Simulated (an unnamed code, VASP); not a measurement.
# MnSi: VASP beside the unnamed code

The input POSCAR:

```
MnSi
1.0
    3.0721807200      0.0000000000      0.0000000000
    0.0000000000      3.0721807200      0.0000000000
    0.0000000000      0.0000000000      3.0721807200
Mn Si
1 1
Direct
    0.0000000000      0.0000000000      0.0000000000
    0.5000000000      0.5000000000      0.5000000000
```

INCAR.step1

```
PREC = Accurate
ENCUT = 600
EDIFF = 1E-5
ISMEAR = -1
SIGMA = 0.05
LREAL = False
LASPH = True
NELM = 150
ALGO = Normal
LWAVE = True
LCHARG = False
ISPIN = 2
MAGMOM = 4 0
LORBIT = 11
LMAXMIX = 4
GGA = PE
NBANDS = 20
KPAR = 4
```

The input INCAR.step2:

```
PREC = Accurate
ENCUT = 600
EDIFF = 1E-6
ISMEAR = -1
SIGMA = 0.05
LREAL = False
LASPH = True
NELM = 150
ALGO = Normal
ISIF = 3
LWAVE = False
LCHARG = False
ISPIN = 2
MAGMOM = 4 0
LORBIT = 11
LMAXMIX = 4
GGA = PS
LHFCALC = True
AEXX = 0.25
PRECFOCK = Normal
IBRION = 2
NSW = 60
EDIFFG = -0.01
ISTART = 1
KPAR = 4
```

File KPOINTS:

```
regular mesh
0
Gamma
  5 5 5
```

The input input:

```
crystal:
  lattice:
    - [3.07218072, 0.0, 0.0]
    - [0.0, 3.07218072, 0.0]
    - [0.0, 0.0, 3.07218072]
  atoms:
    - { symbol: Mn, position: [0.0, 0.0, 0.0], spin: 4.0 }
    - { symbol: Si, position: [0.5, 0.5, 0.5] }
hamiltonian:
  xc: { exchange: pbesol, correlation: pbesol, exx: { coeff: 0.25 } }
  pseudopotentials: { kind: paw }
magnetization:
  spin_polarized: true
kpoints:
  mp_grid: { grid: [5, 5, 5] }
scf:
  occupations: { method: fermi_dirac, width: 0.05 }
output:
  forces: true
  stress: true
  eigenvalues: true
relax:
  f_tol: 0.01
  max_steps: 40
  cell: { stress_tol: 0.05 }
```

Alike in both runs: task relaxation of cell and atoms; functional PBEsol-based global hybrid with a share of 0.25 of exact exchange; k mesh 5 × 5 × 5; occupations fermi-dirac, width 0.05 eV; collinear spin.

```csv
,VASP,unnamed code
version,VASP 6.6.1,unnamed code
potentials or method,"VASP PAW PBE potentials, release 64 (Mn_pv, Si)",unnamed-code PAW
plane-wave cutoff (eV),600,420
valence electrons in the cell,17,19
```

```tsv
	VASP	unnamed code	unnamed code less VASP
gap on the k mesh at the Fermi level, each at its own relaxed structure (eV)	none	none	-
net moment per atom (μB)	1.72	1.72	0.000
size of the moment on the site where the two differ most (μB)	0.09	0.13	+0.041
relaxed volume (Å³/atom)	13.76	13.78	+0.013
relaxed length of the cell vector where the two differ most in proportion (Å)	3.019	3.020	+0.0009
```

VASP's potentials were made for PBE, not for PBEsol-based global hybrid. Site moments also hang on the region over which each program counts them. A gap of «none» marks a metal or a gap that the smearing closes. VASP's potentials hold 17 valence electrons a cell and the unnamed code's 19, so a difference there can come from the potentials and not from the codes.

The k mesh is coarse, so the values compare programs but aren't converged. Noted on the unnamed code's run: the magnetic or orbital state may not be the lowest; the plane-wave basis is chosen anew once the cell has moved, so the energies of steps on either side of that aren't comparable.

How long it took:

|  | VASP | unnamed code |
| --- | --- | --- |
| wall time | not given | 104 s |
| run on | 4 cores (one MPI rank each) | 2 threads |
| processor | virtual AMD Turin | AMD EPYC 7R13 (Zen 3) |
| GPUs | none | 1 NVIDIA H100 GPU |
| launch command | `mpirun -np 4 vasp_std > vasp.out` | not recorded |

Each time is that of a single run on a host shared with other jobs, which can slow it. The unnamed code's time covers its whole relaxation, of 6 steps. The unnamed code was a development build. These times show the scale of the cost.
